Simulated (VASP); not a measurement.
Wanted: the native input for a VASP 6.6.1 run.

```
Task                   : single point
Functional             : RPBE
Potentials or basis    : VASP PAW PBE potentials, release 64 (Ca_sv, B)
Cutoff                 : 500 eV
k mesh                 : 8 × 8 × 8
Occupations            : gaussian, width 0.01 eV
Spin                   : no spin polarisation
Dipole correction      : no
Further INCAR settings : ALGO = Normal; EDIFF = 1e-06; NBANDS = 23
```

The structure of CaB6 lies in POSCAR:

```
CaB6
1.0
    4.1477323187      0.0000000000      0.0000000000
    0.0000000000      4.1477323187      0.0000000000
    0.0000000000      0.0000000000      4.1477323187
Ca B
1 6
Direct
    0.5000000000      0.5000000000      0.5000000000
    0.0000000000      0.0000000000      0.2982058814
    0.0000000000      0.0000000000      0.7017941186
    0.2982058814      0.0000000000      0.0000000000
    0.7017941186      0.0000000000      0.0000000000
    0.0000000000      0.2982058814      0.0000000000
    0.0000000000      0.7017941186      0.0000000000
```

These files were run (other wordings do the same):

INCAR

```
PREC = Accurate
ENCUT = 500
EDIFF = 1E-6
ISMEAR = 0
SIGMA = 0.01
LREAL = False
LASPH = True
NELM = 120
ALGO = Normal
ISIF = 2
LWAVE = False
LCHARG = False
GGA = RP
NBANDS = 23
GGA_COMPAT = False
```

KPOINTS

```
Automatic mesh
0
Gamma
  8 8 8
```

Potentials or basis: VASP PAW PBE potentials, release 64 (Ca_sv, B).

Command:

```console
$ cat potpaw_PBE.64/Ca_sv/POTCAR potpaw_PBE.64/B/POTCAR > POTCAR
$ mpirun -np 1 vasp_std > vasp.out
```

It gave:

- Pressure: 3.4 GPa
- Largest force: 0.103 eV/Å
- Band gap on the k mesh: 0.06 eV (least direct gap 0.09 eV)

Caveat: the cell stands under pressure; the PAW data sets were made with another functional, which shifts forces and pressure a little.

Wall time 26 s on 1 thread of Intel Xeon 8481C (shared host), peak memory 0.2 GiB.
